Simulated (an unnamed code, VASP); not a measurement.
AgBr: VASP beside the unnamed code

Contents of INCAR:

```
PREC     = Accurate       # precision mode
ENCUT    = 400            # plane-wave cutoff, eV
EDIFF    = 1E-8           # SCF threshold, eV
ISMEAR   = -1             # smearing method
SIGMA    = 0.02           # smearing width, eV
LREAL    = F              # projectors in reciprocal space
LASPH    = T              # aspherical terms in the spheres
NELM     = 120            # most SCF steps
ALGO     = Normal         # electronic algorithm
ISIF     = 2              # what is computed and relaxed
LWAVE    = F              # write WAVECAR
LCHARG   = F              # write CHGCAR
GGA      = PE             # functional
LEFG     = T            
NBANDS   = 16             # bands
GGA_COMPAT= F
```

The input KPOINTS:

```
regular mesh
0
Gamma
  7 7 7
```

The input POSCAR:

```
AgBr
1.0
    0.0000000000      2.8860500000      2.8860500000
    2.8860500000      0.0000000000      2.8860500000
    2.8860500000      2.8860500000      0.0000000000
Ag Br
1 1
Direct
    0.5000000000      0.5000000000      0.5000000000
    0.0000000000      0.0000000000      0.0000000000
```

Input for the unnamed code:

```yaml
crystal:
  lattice:
    - [0.0, 2.88605, 2.88605]
    - [2.88605, 0.0, 2.88605]
    - [2.88605, 2.88605, 0.0]
  atoms:
    - { symbol: Ag, position: [0.5, 0.5, 0.5] }
    - { symbol: Br, position: [0.0, 0.0, 0.0] }
kpoints:
  mp_grid: { grid: [7, 7, 7] }
  band_path:
    path:
      - [0.0, 0.0, 0.0]
      - [0.5, 0.0, 0.5]
      - [0.625, 0.25, 0.625]
      - [0.375, 0.375, 0.75]
      - [0.0, 0.0, 0.0]
      - [0.5, 0.5, 0.5]
      - [0.5, 0.25, 0.75]
      - [0.5, 0.0, 0.5]
    npoints: 14
scf:
  occupations: { method: fermi_dirac, width: 0.02 }
hamiltonian:
  xc: pbe
  pseudopotentials: { kind: paw }
output:
  forces: true
  stress: true
  eigenvalues: true
  efg: { contact_densities: true }
  populations: true
  bader: true
  dos: { projected: true, de: 0.2, e_range: [-14, 8] }
  write_density: true
  write_potential: true
  elf: true
  volumetric_format: npy
```

Alike in both runs: task electric field gradients; functional PBE; k mesh 7 × 7 × 7; occupations fermi-dirac, width 0.02 eV; no spin polarisation.

```csv
,VASP,unnamed code
version,VASP 6.6.1,unnamed code
potentials or method,"VASP PAW PBE potentials, release 64 (Ag, Br)","PAW with the unnamed code's default frozen-core files, scalar-relativistic"
plane-wave cutoff (eV),400,420
valence electrons in the cell,18,26
```

```csv
,VASP,unnamed code,unnamed code less VASP
gap on the k mesh at the Fermi level (eV),0.75,0.75,+0.002
pressure (GPa),1.3,1.5,+0.24
```

With one functional, cell and mesh, what is left measures potentials, basis and numerics. VASP's potentials hold 18 valence electrons a cell and the unnamed code's 26, so a difference there can come from the potentials and not from the codes.

Run times:

- unnamed code: 11 s of wall time on 1 thread of an Arm Neoverse V1, started by `dft run input.yaml --threads 1 --pin off --max-ram 2048MiB --backend cpu --events-out ev --progress --plain --runs-dir out`.

Each time is that of a single run on a host shared with other jobs, which can slow it. A time includes anything else that the run computed. The unnamed code was a development build. These times show the scale of the cost.
